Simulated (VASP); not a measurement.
ScAs4: single point with PBE

The system is ScAs4.

```
Sc As
1.0
    -3.45525    3.45525    2.14524
     3.45525   -3.45525    2.14524
     3.45525    3.45525   -2.14524
Sc As
1 4
Direct
  0.00000 0.00000 0.00000
  0.60342 0.20474 0.80816
  0.39658 0.79526 0.19184
  0.20474 0.39658 0.60133
  0.79526 0.60342 0.39867
```

The cell was generated, and may not be a known phase.

```
Program             : VASP 6.6.1
Task                : single point
Functional          : PBE
Potentials or basis : VASP PAW PBE potentials, release 64 (Sc_sv, As)
Cutoff              : 500 eV
k mesh              : 6 × 6 × 6
Occupations         : gaussian, width 0.1 eV
Spin                : no spin polarisation
```

| Quantity | Value |
| --- | --- |
| Pressure | -4.7 GPa |
| Largest force | 0.727 eV/Å |
| Band gap on the k mesh | zero (an odd number of electrons rules out a gap without spin polarisation) |

Forces in eV/Å, atoms in the order of the input:
```
Sc   0.000  0.000  0.000
As  -0.123  0.716  0.000
As   0.123 -0.716  0.000
As  -0.716 -0.123  0.000
As   0.716  0.123  0.000
```

Stress tensor (GPa, compression positive):
```
-3.30  0.00  0.00
 0.00 -3.30  0.00
 0.00  0.00 -7.50
```

Levels at points of the mesh, in eV from the Fermi level:
```
           k point  band 13  band 14  band 15  band 16  band 17  band 18  band 19  band 20
(0.00, 0.00, 0.00)    -2.69    -2.69    -1.82    -1.27    -0.92     1.31     1.88     1.88
(0.50, 0.00, 0.00)    -2.46    -1.44    -0.42    -0.14     0.31     1.43     2.19     2.23
(0.50, 0.50, 0.00)    -1.90    -1.61    -0.41     0.11     0.51     0.91     1.04     1.36
(0.50, 0.50, 0.50)    -0.90    -0.52    -0.52     0.09     0.15     0.46     0.83     0.83
```

It took 110 s on 1 thread of Oxide Virtual Turin-like Processor, on a shared host, peak memory 0.24 GiB.

Caveat: the cell stands under tension; an odd number of electrons without spin polarisation forces a metal; a magnetic or distorted state may lie lower.
